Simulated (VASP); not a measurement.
Write the native input for VASP 6.6.1 that does the following.

- Task: single point
- Functional: r2SCAN
- Potentials or basis: VASP PAW PBE potentials, release 64 (Fe)
- Cutoff: 520 eV
- k mesh: 26 × 26 × 26
- Occupations: fermi-dirac, width 0.1 eV
- Spin: no spin polarisation
- Dipole correction: no
- Further INCAR settings: ALGO = Normal; EDIFF = 1e-07; NBANDS = 10

The system is Fe.

```xyz
1
Lattice="-1.3650 1.3650 1.3650 1.3650 -1.3650 1.3650 1.3650 1.3650 -1.3650" Properties=species:S:1:pos:R:3 pbc="T T T"
Fe    0.0000    0.0000    0.0000
```

These files were run (other wordings do the same):

POSCAR

```
Fe
1.0
   -1.3650158401      1.3650158401      1.3650158401
    1.3650158401     -1.3650158401      1.3650158401
    1.3650158401      1.3650158401     -1.3650158401
Fe
1
Direct
    0.0000000000      0.0000000000      0.0000000000
```

INCAR.step1

```
SYSTEM = Fe
PREC = Accurate
ENCUT = 520
ISMEAR = -1
SIGMA = 0.1
LREAL = .False.
LASPH = .True.
NELM = 60
NBANDS = 10
GGA = PE
ALGO = Normal
EDIFF = 1E-4
LWAVE = .True.
LCHARG = .False.
```

INCAR.step2

```
SYSTEM = Fe
PREC = Accurate
ENCUT = 520
EDIFF = 1E-7
ISMEAR = -1
SIGMA = 0.1
LREAL = .False.
LASPH = .True.
NELM = 60
ALGO = Normal
ISIF = 2
LWAVE = .False.
LCHARG = .False.
METAGGA = R2SCAN
LMIXTAU = .True.
NBANDS = 10
ISTART = 1
```

KPOINTS

```
Automatic mesh
0
Gamma
  26 26 26
  0 0 0
```

Potentials or basis: VASP PAW PBE potentials, release 64 (Fe).

The run is started by

```sh
$ cat potpaw_PBE.64/Fe/POTCAR > POTCAR
$ cp INCAR.step1 INCAR
$ mpirun -np 1 vasp_std > vasp.out
$ cp INCAR.step2 INCAR
$ mpirun -np 1 vasp_std > vasp.out
```

It gave:

```
Pressure               : 0.7 GPa
Band gap on the k mesh : zero (band 4 reaches 7.98 eV, above the bottom of band 5 at 5.81 eV)
```

Caveat: the PAW data sets were made with another functional, which shifts forces and pressure a little; the run has no spin polarisation.

Run time: 2.5 min on 1 thread of Intel(R) Xeon(R) Platinum 8259CL CPU @ 2.50GHz (Skylake/Cascade Lake) (shared host), peak memory 0.17 GiB.
